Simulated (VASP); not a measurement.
TeRu, 2 atoms in the cell. It takes space group F-43m (No. 216, cubic). Conventional cell: a = 5.890 Å, b = 5.890 Å, c = 5.890 Å, α = 90.00°, β = 90.00°, γ = 90.00°. Within 3.4 Å of Te (site symmetry -43m) lie 4 Ru at 2.55 Å. Ru (site symmetry -43m) has 4 Te at 2.55 Å within 3.4 Å. The cell was generated, and may not be a known phase.

```yaml
Program: VASP 6.6.1
Task: single point
Functional: PBE
Potentials_or_basis: VASP PAW PBE potentials, release 64 (Te, Ru_pv)
Cutoff: 500 eV
k_mesh: 6 × 6 × 6
Occupations: gaussian, width 0.1 eV
Spin: collinear spin, ferromagnetic start
Starting_moments: "[0.0, 1.0] μB"
Dipole_correction: no
Further_INCAR_settings: ALGO = Normal; EDIFF = 1e-06; NBANDS = 21
```

Potentials or basis: VASP PAW PBE potentials, release 64 (Te, Ru_pv).

Command:

```sh
$ cat potpaw_PBE.64/Te/POTCAR potpaw_PBE.64/Ru_pv/POTCAR > POTCAR
$ mpirun -np 1 vasp_std > vasp.out
```

Hardware: 1 thread of Intel Xeon 8481C (shared host).

Question: Estimate the wall time of this run.

Answer: Run time: 29 s on 1 thread of Intel Xeon 8481C (shared host), peak memory 0.2 GiB. Counts: scf iterations 14, k points 16.
